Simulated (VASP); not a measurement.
# GaN (Cc) in VASP: further runs

Runs on GaN. Level: LDA. Tasks: single point.

All numbers are computed with VASP 6.6.1; they aren't measurements. Logs are shortened: lines on timing, memory, paths and dates and some standing lists are left out, and cuts for length are marked.

### Step 1. The cell of the first run

Symmetry: Cc, No. 9, monoclinic system. The conventional cell has a = 3.180 Å, b = 5.508 Å, c = 5.166 Å, α = 90.00°, β = 90.00°, γ = 90.00°. Ga (site symmetry 1) has 4 N at 1.65 to 2.26 Å within 2.3 Å. N (site symmetry 1) has 4 Ga at 1.65 to 2.26 Å within 2.3 Å.

### Step 2. Single point, LDA (all Ga atoms moved +0.375 Å, as atom 1 along Cartesian [1 0 0])

Contents of INCAR:

```
PREC = Accurate
ENCUT = 910
EDIFF = 1E-6
ISMEAR = 0
SIGMA = 0.05
LREAL = F
LASPH = T
NELM = 120
ALGO = Normal
ISIF = 2
LWAVE = F
LCHARG = T
LELF = T
LVHAR = T
NBANDS = 26
GGA_COMPAT = F
```

Contents of KPOINTS:

```
Automatic mesh
0
Gamma
  12 12 6
```

Contents of POSCAR:

```
GaN
1.0
    3.1799996605      0.0000000000      0.0000000000
   -1.5899998303      2.7539604900      0.0000000000
    0.0000000000      0.0000000000      5.1660000000
Ga N
2 2
Direct
    0.4512578742      0.6666666667      0.0000000000
    0.7845912076      0.3333333333      0.5000000000
    0.3333333333      0.6666666667      0.3750000000
    0.6666666667      0.3333333333      0.8750000000
```

Potentials or basis: VASP PAW LDA potentials, release 64 (Ga_d, N_h).

Started as:

```sh
> cat potpaw_LDA.64/Ga_d/POTCAR potpaw_LDA.64/N_h/POTCAR > POTCAR
> mpirun -np 1 vasp_std > vasp.out
```

OUTCAR:

```text
PREC = Accurate
   ENCUT = 910
   EDIFF = 1E-6
   ISMEAR = 0
   LREAL = F
   LASPH = T
   NELM = 120
   ISIF = 2

 ion  position               nearest neighbor table
   1  0.451  0.667  0.000-   4 1.65   3 1.97   4 1.98
   2  0.785  0.333  0.500-   3 1.65   4 1.97   3 1.98
   3  0.333  0.667  0.375-   2 1.65   1 1.97   2 1.98
   4  0.667  0.333  0.875-   1 1.65   2 1.97   1 1.98

  LATTYP: Found a hexagonal cell.
 ALAT       =     3.1799996605
 C/A-ratio  =     1.6245284753

  Lattice vectors:

 A1 = (   3.1799996605,   0.0000000000,   0.0000000000)
 A2 = (  -1.5899998303,   2.7539604900,   0.0000000000)
 A3 = (   0.0000000000,   0.0000000000,   5.1660000000)

Analysis of symmetry for initial positions (statically):
=====================================================================
 Subroutine PRICEL returns:
 Original cell was already a primitive cell.

 Routine SETGRP: Setting up the symmetry group for a
 hexagonal supercell.

 Subroutine GETGRP returns: Found  2 space group operations
 (whereof  1 operations were pure point group operations)
 out of a pool of 24 trial point group operations.

The static configuration has the point symmetry C_1 .
 The point group associated with its full space group is C_1h.

Analysis of symmetry for dynamics (positions and initial velocities):
=====================================================================
 Subroutine PRICEL returns:
 Original cell was already a primitive cell.

 Routine SETGRP: Setting up the symmetry group for a
 hexagonal supercell.

 Subroutine GETGRP returns: Found  2 space group operations
 (whereof  1 operations were pure point group operations)
 out of a pool of 24 trial point group operations.

The dynamic configuration has the point symmetry C_1 .
 The point group associated with its full space group is C_1h.

 Subroutine INISYM returns: Found  2 space group operations
 (whereof  1 operations are pure point group operations),
 and found     1 'primitive' translations

----------------------------------------------------------------------------------------

                                     Primitive cell

  volume of cell :      45.2417

  direct lattice vectors                    reciprocal lattice vectors
     3.179999661  0.000000000  0.000000000     0.314465442  0.181556708  0.000000000
    -1.589999830  2.753960490  0.000000000     0.000000000  0.363113416  0.000000000
     0.000000000  0.000000000  5.166000000     0.000000000  0.000000000  0.193573364

  length of vectors
     3.179999661  3.179999661  5.166000000     0.363113416  0.363113416  0.193573364

  position of ions in fractional coordinates (direct lattice)
     0.451257874  0.666666667  0.000000000
     0.784591208  0.333333333  0.500000000
     0.333333333  0.666666667  0.375000000
     0.666666667  0.333333333  0.875000000

  ion indices of the primitive-cell ions
   primitive index   ion index
                 1           1
                 2           2
                 3           3
                 4           4

----------------------------------------------------------------------------------------

 KPOINTS: Automatic mesh

Automatic generation of k-mesh.
 Grid dimensions read from file:
 generate k-points for:   12   12    6

 Generating k-lattice:

  Cartesian coordinates                     Fractional coordinates (reciprocal lattice)
     0.026205454  0.015129726  0.000000000     0.083333333  0.000000000  0.000000000
     0.000000000  0.030259451  0.000000000     0.000000000  0.083333333  0.000000000
     0.000000000  0.000000000  0.032262227     0.000000000  0.000000000  0.166666667

  Length of vectors
     0.030259451  0.030259451  0.032262227

  Shift w.r.t. Gamma in fractional coordinates (k-lattice)
     0.000000000  0.000000000  0.000000000

 Subroutine IBZKPT returns following result:
 ===========================================

 Found    242 irreducible k-points:

 Following reciprocal coordinates:
            Coordinates               Weight
  0.000000  0.000000  0.000000      1.000000
  0.083333  0.000000  0.000000      4.000000
  0.000000  0.083333  0.000000      2.000000
  0.166667  0.000000  0.000000      4.000000
  0.000000  0.166667  0.000000      2.000000
  0.250000  0.000000  0.000000      4.000000
[... 16 lines left out ...]
 -0.083333  0.416667  0.000000      4.000000
 -0.416667  0.333333  0.000000      4.000000
 [... further k-points ...]
   k-points           NKPTS =    242   k-points in BZ     NKDIM =    242   number of bands    NBANDS=     26
   number of dos      NEDOS =    301   number of ions     NIONS =      4
   total plane-waves  NPLWV =  55296
   dimension x,y,z NGX =    32 NGY =   32 NGZ =   54
   dimension x,y,z NGXF=    64 NGYF=   64 NGZF=  108
   ions per type =               2   2
   NGX,Y,Z   is equivalent  to a cutoff of  16.73, 16.73, 17.38 a.u.
   NGXF,Y,Z  is equivalent  to a cutoff of  33.46, 33.46, 34.76 a.u.
 SYSTEM =  unknown system
   PREC   = accura    normal or accurate (medium, high low for compatibility)
   ISTART =      0    job   : 0-new  1-cont  2-samecut
   ICHARG =      2    charge: 1-file 2-atom 10-const
   ISPIN  =      1    spin polarized calculation?
   LNONCOLLINEAR =      F non collinear calculations
   LSORBIT =      F    spin-orbit coupling
   LASPH  =      T    aspherical Exc in radial PAW
   ENCUT  =  910.0 eV  66.88 Ry    8.18 a.u.   7.82  7.82 12.71*2*pi/ulx,y,z
   NELM   =    120;   NELMIN=  2; NELMDL= -5     # of ELM steps
   EDIFF  = 0.1E-05   stopping-criterion for ELM
   LREAL  =      F    real-space projection
   EDIFFG = 0.1E-04   stopping-criterion for IOM
   NSW    =      0    number of steps for IOM
   IBRION =     -1    ionic relax: 0-MD 1-quasi-New 2-CG
   NFREE  =      0    steps in history (QN), initial steepest desc. (CG)
   ISIF   =      2    stress and relaxation
   ISYM   =      2    0-nonsym 1-usesym 2-fastsym
   POTIM  = 0.5000    time-step for ionic-motion
   TEBEG  =    0.0;   TEEND  =   0.0 temperature during run
   PSTRESS=    0.0 pullay stress
   NELECT =      36.0000    total number of electrons
   NUPDOWN=      -1.0000    fix difference up-down
   EMIN   =  10.00;   EMAX   =-10.00  energy-range for DOS
   EFERMI =   0.00;   METHOD = LEGACY
   ISMEAR =     0;   SIGMA  =   0.05  broadening in eV -4-tet -1-fermi 0-gaus
   EFERMI_NEDOS =   21; number of points for ismear=-14 and -15
   IALGO  =     38    algorithm
   IMIX   =      4    mixing-type and parameters
     AMIX     =   0.40;   BMIX     =  1.00
     AMIX_MAG =   1.60;   BMIX_MAG =  1.00
  volume/ion in A,a.u.               =      11.31        76.33
  Fermi-wavevector in a.u.,A,eV,Ry     =   1.517036  2.866783 31.312431  2.301399
  Thomas-Fermi vector in A             =   2.626346
   LORBIT       =      0    0 simple, 1 ext, 2 COOP (PROOUT), +10 PAW based schemes
   GGA     = CA    functional components
   LHFCALC =     F    Hartree Fock is set to
   AEXX    =    0.0000 exact exchange contribution
   IVDW    =     0    specifies the selected vdW correction
   LEPSILON=     F    determine dielectric tensor
   LRPA    =     F    only Hartree local field effects (RPA)
 non-spin polarized calculation
 Gauss-broadening in eV      SIGMA  =   0.05
  energy-cutoff  :      910.00
  volume of cell :       45.24
 maximum number of plane-waves:      2852
   NGX = 15   NGY = 15   NGZ = 25

 number of electron      36.0000000 magnetization

 Free energy of the ion-electron system (eV)
  ---------------------------------------------------
  ext. energy  EPLUGINS =         0.00000000
  ---------------------------------------------------
  free energy    TOTEN  =       -25.96195847 eV

  energy without entropy =      -25.96195847  energy(sigma->0) =      -25.96195847

 E-fermi :   6.0799     XC(G=0): -12.1771

 val. band max:        5.8043786222   @ k =   0.0000   0.0000   0.0000
 cond. band min:       7.4925185594   @ k =   0.0000   0.0000   0.0000
 fundamental gap:      1.6881399372
 Fermi energy:         6.0798732320

 k-point     1 :       0.0000    0.0000    0.0000
  band No.  band energies     occupation
      1     -10.9509      2.00000
      2     -10.0526      2.00000
      3      -8.3465      2.00000
      4      -8.3107      2.00000
      5      -8.2276      2.00000
      6      -8.2240      2.00000
[... 18 lines left out ...]
     25      18.1612      0.00000
     26      18.4781      0.00000

 k-point     2 :       0.0833    0.0000    0.0000
  band No.  band energies     occupation
      1     -10.8897      2.00000
      2     -10.0360      2.00000
      3      -8.3439      2.00000
      4      -8.3000      2.00000
      5      -8.2300      2.00000
      6      -8.2024      2.00000
[... 18 lines left out ...]
     25      17.7190      0.00000
     26      18.3774      0.00000

 k-point     3 :       0.0000    0.0833    0.0000
  band No.  band energies     occupation
      1     -10.8859      2.00000
      2     -10.0255      2.00000
      3      -8.3530      2.00000
      4      -8.3005      2.00000
      5      -8.2395      2.00000
      6      -8.1967      2.00000
[... 18 lines left out ...]
     25      17.8542      0.00000
     26      18.6129      0.00000

 k-point     4 :       0.1667    0.0000    0.0000
  band No.  band energies     occupation
      1     -10.7235      2.00000
      2      -9.9944      2.00000
      3      -8.3290      2.00000
      4      -8.2743      2.00000
      5      -8.2189      2.00000
      6      -8.1609      2.00000
[... 18 lines left out ...]
     25      17.2099      0.00000
     26      18.4029      0.00000

 k-point     5 :       0.0000    0.1667    0.0000
  band No.  band energies     occupation
      1     -10.7081      2.00000
      2      -9.9548      2.00000
      3      -8.3519      2.00000
      4      -8.2944      2.00000
      5      -8.2214      2.00000
      6      -8.1663      2.00000
[... 18 lines left out ...]
     25      17.7670      0.00000
     26      18.1306      0.00000

 k-point     6 :       0.2500    0.0000    0.0000
  band No.  band energies     occupation
      1     -10.5038      2.00000
      2      -9.9473      2.00000
      3      -8.3021      2.00000
      4      -8.2432      2.00000
      5      -8.1932      2.00000
      6      -8.1243      2.00000
[... 427 lines left out ...]
 k-point    21 :      -0.3333    0.2500    0.0000
  band No.  band energies     occupation
      1     -10.3700      2.00000
      2      -9.9433      2.00000
      3      -8.2878      2.00000
      4      -8.2172      2.00000
      5      -8.1713      2.00000
      6      -8.1402      2.00000
[... 18 lines left out ...]
     25      16.7003      0.00000
     26      18.6660      0.00000

 k-point    22 :       0.3333    0.0833    0.0000
  band No.  band energies     occupation
      1     -10.2011      2.00000
      2      -9.8773      2.00000
      3      -8.2944      2.00000
      4      -8.2078      2.00000
      5      -8.1570      2.00000
      6      -8.1133      2.00000
[... 18 lines left out ...]
     25      16.9960      0.00000
     26      19.0447      0.00000

 k-point    23 :      -0.0833    0.4167    0.0000
  band No.  band energies     occupation
      1     -10.1469      2.00000
      2      -9.7645      2.00000
      3      -8.3045      2.00000
      4      -8.2489      2.00000
      5      -8.2048      2.00000
      6      -8.1228      2.00000
[... 18 lines left out ...]
     25      16.9106      0.00000
     26      19.3044      0.00000

 k-point    24 :      -0.4167    0.3333    0.0000
  band No.  band energies     occupation
      1     -10.1990      2.00000
      2      -9.9157      2.00000
      3      -8.2795      2.00000
      4      -8.2007      2.00000
      5      -8.1603      2.00000
      6      -8.1165      2.00000
[... 18 lines left out ...]
     25      16.8914      0.00000
     26      18.9230      0.00000

 [... further k-points ...]

------------------------ aborting loop because EDIFF is reached ----------------------------------------

  FORCE on cell =-STRESS in cart. coord.  units (eV):
  Direction    XX          YY          ZZ          XY          YZ          ZX
  --------------------------------------------------------------------------------------
  -------------------------------------------------------------------------------------
  Total        6.8513667      2.8480603      0.5196385     -0.0000000      0.0000000     -5.2044503
  in kB      242.6322994    100.8603770     18.4023274     -0.0000000      0.0000000   -184.3088827
  external PRESSURE =     120.6316680 kB  Pullay stress =       0.0000000 kB

 VOLUME and BASIS-vectors are now :
 -----------------------------------------------------------------------------
  energy-cutoff  :      910.00
  volume of cell :       45.24
      direct lattice vectors                 reciprocal lattice vectors
     3.179999661  0.000000000  0.000000000     0.314465442  0.181556708  0.000000000
    -1.589999830  2.753960490  0.000000000     0.000000000  0.363113416  0.000000000
     0.000000000  0.000000000  5.166000000     0.000000000  0.000000000  0.193573364

 POSITION                                       TOTAL-FORCE (eV/Angst)
 -----------------------------------------------------------------------------------
      0.37500      1.83597      0.00000        -5.702196      3.291287      2.270915
      1.96500      0.91799      2.58300        -5.702196     -3.291287      2.270915
     -0.00000      1.83597      1.93725         5.702196      3.441986     -2.270915
      1.59000      0.91799      4.52025         5.702196     -3.441986     -2.270915
 -----------------------------------------------------------------------------------
    total drift:                               -0.000957      0.000001      0.000383

  FREE ENERGIE OF THE ION-ELECTRON SYSTEM (eV)
  ---------------------------------------------------
  free  energy   TOTEN  =       -25.9619584728 eV

  energy  without entropy=      -25.9619584728  energy(sigma->0) =      -25.96195847
```

Run time: 3.1 min. Hardware: 1 thread of Intel Xeon 6975P-C (Granite Rapids), shared host; peak memory 0.59 GiB.

Results:

| Quantity | Value |
| --- | --- |
| Free energy | -25.9620 eV |
| Pressure | 12.1 GPa |
| Largest force | 7.037 eV/Å |
| Band gap on the k mesh | 1.69 eV |

Forces in eV/Å, atoms in the order of the input:
```
Ga  -5.702  3.291  2.271
Ga  -5.702 -3.291  2.271
N    5.702  3.442 -2.271
N    5.702 -3.442 -2.271
```

Stress tensor (GPa, compression positive):
```
 24.26   0.00 -18.43
  0.00  10.09   0.00
-18.43   0.00   1.84
```

Levels at points of the mesh, in eV from the valence-band top:
```
           k point  band 14  band 15  band 16  band 17  band 18  band 19  band 20  band 21  band 22  band 23
(0.00, 0.00, 0.00)    -1.95    -1.63    -0.36    -0.11     0.00     1.69     3.72     8.38     9.21     9.33
(0.50, 0.00, 0.00)    -5.45    -4.44    -3.09    -2.68    -1.17     4.12     5.22     5.48     7.87     9.62
(0.00, 0.50, 0.00)    -5.66    -4.76    -2.89    -2.31    -0.79     3.74     4.56     5.33     7.93     9.85
(0.00, 0.00, 0.50)    -4.29    -1.58    -1.58    -0.19    -0.19     3.94     3.94     7.62     7.62     9.15
(0.50, 0.00, 0.50)    -6.33    -2.86    -2.56    -1.81    -1.69     3.49     4.22     6.51     7.67     9.00
(0.00, 0.50, 0.50)    -7.07    -2.94    -2.94    -1.32    -1.32     3.65     3.65     6.76     6.76     9.38
```

Caveat: the cell differs from its parent crystal (all Ga atoms moved +0.375 Å, as atom 1 along Cartesian [1 0 0]); the cutoff is under 1.25 times the usual one of these potentials, so pressure, stress and relaxed cells hold a basis-set (Pulay) error; the cell stands under pressure; forces of over 1 eV/Å act on the atoms, so gaps and moduli don't describe the material at rest.

### Step 3. Single point, LDA (all Ga atoms moved +0.125 Å, as atom 1 along Cartesian [1 0 0])

Changes to INCAR since step 2:

```diff
@@ -11,5 +11,4 @@
 LWAVE = F
-LCHARG = T
-LELF = T
-LVHAR = T
+LCHARG = F
+GGA = CA
 NBANDS = 26
```

Contents of KPOINTS:

```
regular mesh
0
Gamma
  12 12 6
```

Changes to POSCAR since step 2:

```diff
@@ -8,4 +8,4 @@
 Direct
-    0.4512578742      0.6666666667      0.0000000000
-    0.7845912076      0.3333333333      0.5000000000
+    0.3726415136      0.6666666667      0.0000000000
+    0.7059748470      0.3333333333      0.5000000000
     0.3333333333      0.6666666667      0.3750000000
```

Potentials or basis: VASP PAW LDA potentials, release 64 (Ga_d, N_h).

Started as:

```sh
> cat potpaw_LDA.64/Ga_d/POTCAR potpaw_LDA.64/N_h/POTCAR > POTCAR
> mpirun -np 1 vasp_std > vasp.out
```

It took 7.2 min on 1 thread of Intel Xeon Platinum 8259CL at 2.50GHz (Skylake/Cascade Lake), shared host; peak memory 0.6 GiB.

It converged, with:

```
Free energy            : -27.7092 eV
Pressure               : -1.8 GPa
Largest force          : 1.635 eV/Å
Band gap on the k mesh : 1.86 eV
```

Forces in eV/Å, atoms in the order of the input:
```
Ga  -1.592  0.334  0.117
Ga  -1.592 -0.334  0.117
N    1.592  0.354 -0.117
N    1.592 -0.354 -0.117
```

Stress tensor (GPa, compression positive):
```
-0.76  0.00 -4.78
 0.00 -2.85  0.00
-4.78  0.00 -1.70
```

Levels at points of the mesh, in eV from the valence-band top:
```
           k point  band 14  band 15  band 16  band 17  band 18  band 19  band 20  band 21  band 22  band 23
(0.00, 0.00, 0.00)    -1.29    -1.26    -0.27    -0.08     0.00     1.86     4.05     8.94     9.53     9.56
(0.50, 0.00, 0.00)    -5.44    -4.43    -2.93    -2.46    -1.11     4.71     5.42     5.78     8.36    10.09
(0.00, 0.50, 0.00)    -5.48    -4.48    -2.83    -2.49    -1.04     4.66     5.31     5.77     8.37    10.15
(0.00, 0.00, 0.50)    -4.02    -0.98    -0.98    -0.39    -0.39     4.11     4.11     8.17     8.17     9.67
(0.50, 0.00, 0.50)    -6.59    -2.32    -2.20    -1.95    -1.89     4.03     4.30     7.30     7.74     9.59
(0.00, 0.50, 0.50)    -6.87    -2.38    -2.38    -1.78    -1.78     4.14     4.14     7.46     7.46     9.70
```

Caveat: the cell differs from its parent crystal (all Ga atoms moved +0.125 Å, as atom 1 along Cartesian [1 0 0]); the cutoff is under 1.25 times the usual one of these potentials, so pressure, stress and relaxed cells hold a basis-set (Pulay) error; forces of over 1 eV/Å act on the atoms, so gaps and moduli don't describe the material at rest.

[end of part 1 of 2]
